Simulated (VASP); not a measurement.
Runs of VASP 6.6.1 on K3CO. The structure is that of space group Pm-3m (No. 221), or close to it. The cells are those of the table. 

```csv
task,cell,cutoff (eV),gap on the mesh (eV),pressure (GPa)
single point,"a = 4.709 Å, 5 atoms",520,none,10.4
relaxation of cell and atoms,"relaxed from a = 5.231 Å, 5 atoms",600,none,-0.3
single point,"a = 4.345 Å, 5 atoms",520,none,31.1
single point,"a = 4.238 Å, 5 atoms",520,none,(a)
relaxation of cell and atoms,"relaxed to 30 GPa from a = 5.231 Å, 5 atoms",600,none,29.6
relaxation of cell and atoms,"relaxed to 10 GPa from a = 5.231 Å, 5 atoms",600,none,9.8
relaxation of cell and atoms,"relaxed to 20 GPa from a = 5.231 Å, 5 atoms",600,none,20.0
single point,"a = 5.192 Å, 5 atoms",520,none,0.1
```

Alike in all rows: level PBE; potentials or basis VASP PAW PBE potentials, release 64 (K_sv, C, O); no spin polarisation; k mesh 5 × 5 × 5; smearing gaussian 0.1 eV.

**Question.** Estimate the missing entries.

**Answer.** (a) 41.4.

Caveats: the cell stands under pressure (at least some runs); the cell is relaxed towards a set pressure, so the run minimises the enthalpy, not the energy (at least some runs).

A gap of «none» marks levels without a gap at the run's occupations.

Wall-clock times with 5 atoms in the input: PBE single point (4 runs), 27 to 57 s each; PBE cell relaxation (4 runs), 78 s to 16 min each. They ran on one MPI rank of Intel Xeon (Emerald Rapids) or Intel Xeon 8481C. Launch command: `mpirun -np 1 vasp_std > vasp.out`. The times give a sense of scale, and aren't a controlled comparison. The hosts were shared with other jobs, which can slow a run.
